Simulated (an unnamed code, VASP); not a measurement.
Two plane-wave programs on CsCd

File INCAR:

```
SYSTEM = CsCd
  ALGO = Fast
  EDIFF = 1E-6
  EDIFFG = -0.04
  ENCUT = 600
  GGA = PE
  IBRION = 2
  ISIF = 3
  ISMEAR = 0
  LASPH = .True.
  LCHARG = .False.
  LREAL = .False.
  LWAVE = .False.
  NELM = 60
  NSW = 90
  PREC = Accurate
  SIGMA = 0.1
```

KPOINTS

```
k-points
0
Gamma
  4 4 4
  0 0 0
```

The input POSCAR:

```
CsCd
1.0
    4.1442467714      0.0000000000      0.0000000000
    0.0000000000      4.1442467714      0.0000000000
    0.0000000000      0.0000000000      4.1442467714
Cs Cd
1 1
Direct
    0.0000000000      0.0000000000      0.0000000000
    0.5000000000      0.5000000000      0.5000000000
```

Input for the unnamed code:

```yaml
crystal:
  lattice:
    - [4.1442467714, 0.0, 0.0]
    - [0.0, 4.1442467714, 0.0]
    - [0.0, 0.0, 4.1442467714]
  atoms:
    - { symbol: Cs, position: [0.0, 0.0, 0.0] }
    - { symbol: Cd, position: [0.5, 0.5, 0.5] }
basis:
  ecutwfc: 420
kpoints:
  mp_grid: { grid: [4, 4, 4] }
hamiltonian:
  xc: pbe
scf:
  occupations: { method: gaussian, width: 0.1 }
  lower_state_search: "off"
output:
  forces: true
  stress: true
  eigenvalues: true
relax:
  adjacent_minimum: "off"
  f_tol: 0.04
  max_steps: 70
  cell: { stress_tol: 0.4 }
```

Alike in both runs: task relaxation of cell and atoms; functional PBE; k mesh 4 × 4 × 4; occupations gaussian, width 0.1 eV; no spin polarisation.

|  | VASP | unnamed code |
| --- | --- | --- |
| version | VASP 6.6.1 | unnamed code |
| potentials or method | VASP PAW PBE potentials, release 64 (Cs_sv, Cd), cutoff 600 eV | scalar-relativistic, plane waves, PAW |
| valence electrons in the cell | 21 | 29 |

VASP gave:

| Property | Result |
| --- | --- |
| gap on the k mesh at the Fermi level, each at its own relaxed structure (eV) | none |
| relaxed volume (Å³/atom) | 52.03 |
| relaxed cell length with the largest relative difference (Å) | 4.704 |

Question: Which values does the unnamed code return?

Answer: gap on the k mesh at the Fermi level, each at its own relaxed structure (eV): none; relaxed volume (Å³/atom): 50.06; relaxed cell length with the largest relative difference (Å): 4.643.

A gap of «none» marks a metal or a gap that the smearing closes. VASP's potentials hold 21 valence electrons a cell and the unnamed code's 29, so a difference there can come from the potentials and not from the codes.

The k mesh is coarse, so the values compare programs but aren't converged. Spin-orbit coupling is off throughout. Noted on VASP's run: the volume moved by over 15 %.

Run times:

- unnamed code: 5.7 s of wall time on 1 thread of an Arm Neoverse V1, started by `dft run input.yaml --threads 1 --pin off --max-ram 2560MiB --backend cpu --events-out ev --progress --plain --runs-dir out`.

Each time is that of a single run on a host shared with other jobs, which can slow it. The unnamed code's time covers its whole relaxation, of 5 steps. The unnamed code was a development build. These times show the scale of the cost.
